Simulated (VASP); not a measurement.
# MnO (P6_3mc) in VASP: single point with PBE+U

Aim: the single point of MnO with PBE+U.

All numbers are computed with VASP 6.6.1; they aren't measurements. Logs are shortened: lines on timing, memory, paths and dates and some standing lists are left out, and cuts for length are marked.

## 1. The cell of the first run

It takes space group P6_3mc (No. 186, hexagonal). Conventional cell: a = 3.372 Å, b = 3.372 Å, c = 5.385 Å, α = 90.00°, β = 90.00°, γ = 120.00°. Within 2.6 Å of Mn (site symmetry 3m) lie 4 O at 1.96 to 2.08 Å. Within 2.6 Å of O (site symmetry 3m) lie 4 Mn at 1.96 to 2.08 Å.

## 2. Single point, PBE+U, collinear spin, zero start

Contents of INCAR:

```
PREC = Accurate ; ENCUT = 520
EDIFF = 1E-6 ; ISMEAR = 0
SIGMA = 0.05 ; LREAL = F
LASPH = T ; NELM = 150
ALGO = Normal ; ISIF = 2
LWAVE = F ; LCHARG = F
ISPIN = 2 ; MAGMOM = 0 0 0 0 0 0 0 0
LORBIT = 11 ; NUPDOWN = 0.0
LMAXMIX = 4 ; LDAU = T
LDAUTYPE = 2 ; LDAUL = 2 -1
LDAUU = 4 0 ; LDAUJ = 0 0
LDAUPRINT = 1 ; GGA = PE
NBANDS = 52
```

Contents of KPOINTS:

```
Automatic mesh
0
Gamma
  6 6 6
```

Contents of POSCAR:

```
MnO
1.0
    3.3717001900      0.0000000000      0.0000000000
   -1.6858500900      2.9199780200      5.3854988200
    0.0000000000      0.0000000000     10.7709976400
Mn O
4 4
Direct
    0.3333333333      0.6666666667      0.6721466666
    0.6666666667      0.3333333333      0.0888133334
    0.3333333333      0.6666666667      0.1721466667
    0.6666666667      0.3333333333      0.5888133334
    0.3333333333      0.6666666667      0.8544016667
    0.6666666667      0.3333333333      0.2710683334
    0.3333333333      0.6666666667      0.3544016666
    0.6666666667      0.3333333333      0.7710683334
```

Potentials or basis: VASP PAW PBE potentials, release 64 (Mn_pv, O).

Launch:

```console
cat potpaw_PBE.64/Mn_pv/POTCAR potpaw_PBE.64/O/POTCAR > POTCAR
mpirun -np 1 vasp_std > vasp.out
```

OUTCAR:

```text
PREC = Accurate
   ENCUT = 520
   EDIFF = 1E-6
   ISMEAR = 0
   LREAL = F
   LASPH = T
   NELM = 150
   ISIF = 2
   ISPIN = 2
   LORBIT = 11
   NUPDOWN = 0.0
   GGA = PE

 ion  position               nearest neighbor table
   1  0.333  0.667  0.672-   5 1.96   8 2.08   6 2.08   8 2.08
   2  0.667  0.333  0.089-   6 1.96   5 2.08   7 2.08   5 2.08
   3  0.333  0.667  0.172-   7 1.96   6 2.08   8 2.08   6 2.08
   4  0.667  0.333  0.589-   8 1.96   7 2.08   5 2.08   7 2.08
   5  0.333  0.667  0.854-   1 1.96   2 2.08   4 2.08   2 2.08
   6  0.667  0.333  0.271-   2 1.96   3 2.08   1 2.08   3 2.08
   7  0.333  0.667  0.354-   3 1.96   4 2.08   2 2.08   4 2.08
   8  0.667  0.333  0.771-   4 1.96   1 2.08   3 2.08   1 2.08

  LATTYP: Found a body centered orthorhombic cell.
 ALAT       =     3.3717001900
 B/A-ratio  =     1.7320508085
 C/A-ratio  =     3.1945300688

  Lattice vectors:

 A1 = (   1.6858501000,   2.9199780200,  -5.3854988200)
 A2 = (  -1.6858501000,  -2.9199780200,  -5.3854988200)
 A3 = (  -1.6858500900,   2.9199780200,   5.3854988200)

Analysis of symmetry for initial positions (statically):
=====================================================================
 Subroutine PRICEL returns following result:

  LATTYP: Found a hexagonal cell.
 ALAT       =     3.3717001938
 C/A-ratio  =     1.5972650326
[... 12 lines left out ...]
 Subroutine GETGRP returns: Found  4 space group operations
 (whereof  2 operations were pure point group operations)
 out of a pool of  8 trial point group operations.

The static configuration has the point symmetry C_1h.
 The point group associated with its full space group is C_2v.

Analysis of symmetry for dynamics (positions and initial velocities):
=====================================================================
 Subroutine PRICEL returns following result:

  LATTYP: Found a hexagonal cell.
 ALAT       =     3.3717001938
 C/A-ratio  =     1.5972650326
[... 12 lines left out ...]
 Subroutine GETGRP returns: Found  4 space group operations
 (whereof  2 operations were pure point group operations)
 out of a pool of  8 trial point group operations.

The dynamic configuration has the point symmetry C_1h.
 The point group associated with its full space group is C_2v.

Analysis of structural, dynamic, and magnetic symmetry:
[... 302 lines left out ...]
  o =  0.9131  v =  0.0000  0.0000  0.0000  0.0000  0.0000 -0.5449 -0.0000  0.0000 -0.8385 -0.0000      0.0000  0.0000  0.0000  0.0000  0.0000  0.0000  0.0000  0.0000  0.0000  0.0000

 number of electron      75.9999988 magnetization       0.0000000

 Free energy of the ion-electron system (eV)
  ---------------------------------------------------
  ext. energy  EPLUGINS =         0.00000000
  ---------------------------------------------------
  free energy    TOTEN  =       -44.90058122 eV

  energy without entropy =      -44.88635801  energy(sigma->0) =      -44.89346961

 E-fermi :   5.4874     XC(G=0): -10.7173

 val. band max:        5.4870688232   @ k =   0.5000   0.0000   0.3333
 cond. band min:       5.4215804243   @ k =  -0.3333  -0.0000   0.1667
 fundamental gap:     -0.0654883989
 Fermi energy:         5.4207105247

 spin component 1

 k-point     1 :       0.0000    0.0000    0.0000
  band No.  band energies     occupation
      1     -43.0185      1.00000
      2     -42.9971      1.00000
      3     -42.9971      1.00000
      4     -42.9773      1.00000
      5     -42.9274      1.00000
      6     -42.9274      1.00000
[... 2537 lines left out ...]
     49       7.7574      0.00000
     50       8.3908      0.00000

 [... further k-points ...]

 [bands above 50 left out]

------------------------ aborting loop because EDIFF is reached ----------------------------------------

  FORCE on cell =-STRESS in cart. coord.  units (eV):
  Direction    XX          YY          ZZ          XY          YZ          ZX
  --------------------------------------------------------------------------------------
  -------------------------------------------------------------------------------------
  Total      -15.7846834    -16.0435850     -6.3228881     -0.0000000      0.0000000      0.0000000
  in kB     -238.4855091   -242.3971670    -95.5304043     -0.0000004      0.0000000      0.0000000
  external PRESSURE =    -192.1376934 kB  Pullay stress =       0.0000000 kB

 VOLUME and BASIS-vectors are now :
 -----------------------------------------------------------------------------
  energy-cutoff  :      520.00
  volume of cell :      106.04
      direct lattice vectors                 reciprocal lattice vectors
     3.371700190  0.000000000  0.000000000     0.296586275  0.171234165  0.000000000
    -1.685850090  2.919978020  5.385498820     0.000000000  0.342468331  0.000000000
     0.000000000  0.000000000 10.770997640     0.000000000 -0.171234166  0.092841911

 POSITION                                       TOTAL-FORCE (eV/Angst)
 -----------------------------------------------------------------------------------
      0.00000      1.94665     10.83002         0.000000      0.030556     -1.028326
      1.68585      0.97333      2.75177        -0.000000     -0.030556     -1.028326
      0.00000      1.94665      5.44452         0.000000      0.030556     -1.028326
      1.68585      0.97333      8.13727        -0.000000     -0.030556     -1.028326
      0.00000      1.94665     12.79309         0.000000      0.009427      1.028326
      1.68585      0.97333      4.71484        -0.000000     -0.009427      1.028326
      0.00000      1.94665      7.40759         0.000000      0.009427      1.028326
      1.68585      0.97333     10.10034        -0.000000     -0.009427      1.028326
 -----------------------------------------------------------------------------------
    total drift:                               -0.000033      0.000006     -0.006349

  FREE ENERGIE OF THE ION-ELECTRON SYSTEM (eV)
  ---------------------------------------------------
  free  energy   TOTEN  =       -44.9005812174 eV

  energy  without entropy=      -44.8863580050  energy(sigma->0) =      -44.89346961

 total charge

# of ion       s       p       d       tot
------------------------------------------
    1        0.225   6.196   5.058  11.479
    2        0.225   6.196   5.058  11.479
    3        0.225   6.196   5.058  11.479
    4        0.225   6.196   5.058  11.479
    5        1.548   3.409   0.000   4.957
    6        1.548   3.409   0.000   4.957
    7        1.548   3.409   0.000   4.957
    8        1.548   3.409   0.000   4.957
--------------------------------------------------
tot          7.091  38.421  20.234  65.746

 magnetization (x)

# of ion       s       p       d       tot
------------------------------------------
    1        0.000  -0.000   0.005   0.004
    2        0.000  -0.000   0.005   0.004
    3        0.000  -0.000   0.005   0.004
    4        0.000  -0.000   0.005   0.004
    5        0.000  -0.002   0.000  -0.002
    6        0.000  -0.002   0.000  -0.002
    7        0.000  -0.002   0.000  -0.002
    8        0.000  -0.002   0.000  -0.002
--------------------------------------------------
tot          0.000  -0.009   0.018   0.010
```

stdout:

```text
POSCAR found type information on POSCAR MnO
 POSCAR found :  2 types and       8 ions
 scaLAPACK will be used
 LDA part: xc-table for (Slater+PW92), standard interpolation
 POSCAR, INCAR and KPOINTS ok, starting setup
 FFT: planning ... GRIDC
 FFT: planning ... GRID_SOFT
 FFT: planning ... GRID
 WAVECAR not read
 entering main loop
```

Wall time 1.6 h (1 thread of Oxide Virtual Turin-like, shared host); peak memory 0.6 GiB.

Results:

| Property | Result |
| --- | --- |
| Free energy | -44.9006 eV |
| Pressure | -19.2 GPa |
| Largest force | 1.029 eV/Å |
| Net moment | 0.00 μB per cell |
| Valence electrons inside the program's atomic spheres | Mn 11.48; O 4.96 |

Forces on the atoms (eV/Å):
```
Mn   0.000  0.031 -1.028
Mn   0.000 -0.031 -1.028
Mn   0.000  0.031 -1.028
Mn   0.000 -0.031 -1.028
O    0.000  0.009  1.028
O    0.000 -0.009  1.028
O    0.000  0.009  1.028
O    0.000 -0.009  1.028
```

Eigenvalues of the final occupation matrices:
```tsv
site	spin	trace	eigenvalues
site 1 d	1	2.54	0.16 0.27 0.29 0.91 0.91
site 1 d	2	2.54	0.21 0.24 0.26 0.91 0.91
site 2 d	1	2.54	0.16 0.27 0.29 0.91 0.91
site 2 d	2	2.54	0.21 0.24 0.26 0.91 0.91
site 3 d	1	2.54	0.16 0.27 0.29 0.91 0.91
site 3 d	2	2.54	0.21 0.24 0.26 0.91 0.91
site 4 d	1	2.54	0.16 0.27 0.29 0.91 0.91
site 4 d	2	2.54	0.21 0.24 0.26 0.91 0.91
```

Caveat: the stress differs along the axes, from -24 to -10 GPa; the total moment is fixed, so each spin has its own Fermi level; forces of over 1 eV/Å act on the atoms, so gaps and moduli don't describe the material at rest.
